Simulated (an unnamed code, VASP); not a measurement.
**Two plane-wave programs on InAs**

```
In As
1.0
     0.00000    2.80109    2.80109
     2.80109    0.00000    2.80109
     2.80109    2.80109    0.00000
In As
1 1
Direct
  0.47764 0.52236 0.52236
  0.03427 0.96573 0.96573
```

Change from the starting cell: mode 4 frozen in at -0.192 Å and mode 5 at +0.000 Å (largest displacements).

Alike in both runs: task single point; functional LDA; k mesh 14 × 14 × 14; occupations gaussian, width 0.15 eV; no spin polarisation.

```csv
,VASP,unnamed code
version,VASP 6.6.1,unnamed code
potentials or method,"VASP PAW LDA potentials, release 64 (In_d, As), cutoff 500 eV","scalar-relativistic, plane waves, PAW"
valence electrons in the cell,18,28
```

```tsv
	VASP	unnamed code	unnamed code less VASP
gap on the k mesh at the Fermi level (eV)	none	none	-
pressure (GPa)	3.3	3.0	-0.33
traceless stress, the component that is largest in VASP (GPa)	8.77	8.70	-0.066
rms of the force components (eV/Å)	0.815	0.802	-0.0126
```

LDA's correlation is that of Perdew and Zunger in VASP and of Perdew and Wang (1992) in the unnamed code. Atom by atom the forces differ by 0.013 eV/Å (rms over components). A gap of «none» marks a metal or a gap that the smearing closes. VASP's potentials hold 18 valence electrons a cell and the unnamed code's 28, so a difference there can come from the potentials and not from the codes.

Time and hardware:

- unnamed code: 34 s of wall time on 1 thread of an Arm Neoverse N1, started by `dft run input.yaml --threads 1 --pin off --max-ram 2048MiB --backend cpu --events-out ev --progress --plain --runs-dir out`.

Each run was timed once on a shared host, so it is rough. A run may also have computed things that aren't shown. The unnamed code was a development build. These times show the scale of the cost.
